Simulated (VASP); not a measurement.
Set up this calculation in VASP 6.6.1, as the native input.

- Task: single point
- Functional: PBEsol
- Potentials or basis: VASP PAW PBE potentials, release 64 (Mg, S)
- Cutoff: 600 eV
- k mesh: 6 × 6 × 6
- Occupations: gaussian, width 0.01 eV
- Spin: no spin polarisation
- Dipole correction: no
- Further INCAR settings: ALGO = Normal; EDIFF = 1e-06; NBANDS = 11

The structure of MgS lies in POSCAR:

```
MgS
1.0
   -0.0268857530      2.5902363873      2.5902363873
    2.5902363873     -0.0268857530      2.5902363873
    2.5902363873      2.5902363873     -0.0268857530
Mg S
1 1
Direct
    0.0000000000      0.0000000000      0.0000000000
    0.5000000000      0.5000000000      0.5000000000
```

One way to write it, as run:

INCAR

```
PREC = Accurate
ENCUT = 600
EDIFF = 1E-6
ISMEAR = 0
SIGMA = 0.01
LREAL = False
LASPH = True
NELM = 120
ALGO = Normal
ISIF = 2
LWAVE = False
LCHARG = False
GGA = PS
NBANDS = 11
GGA_COMPAT = False
```

KPOINTS

```
Automatic mesh
0
Gamma
  6 6 6
```

Potentials or basis: VASP PAW PBE potentials, release 64 (Mg, S).

Launch:

```sh
$ cat potpaw_PBE.64/Mg/POTCAR potpaw_PBE.64/S/POTCAR > POTCAR
$ mpirun -np 1 vasp_std > vasp.out
```

It gave:

```
Pressure               : -1.3 GPa
Band gap on the k mesh : 2.60 eV (least direct gap 3.48 eV)
```

Caveat: the PAW data sets were made with another functional, which shifts forces and pressure a little.

It took 22 s on 1 thread of Intel Xeon 8481C (shared host), peak memory 0.17 GiB.
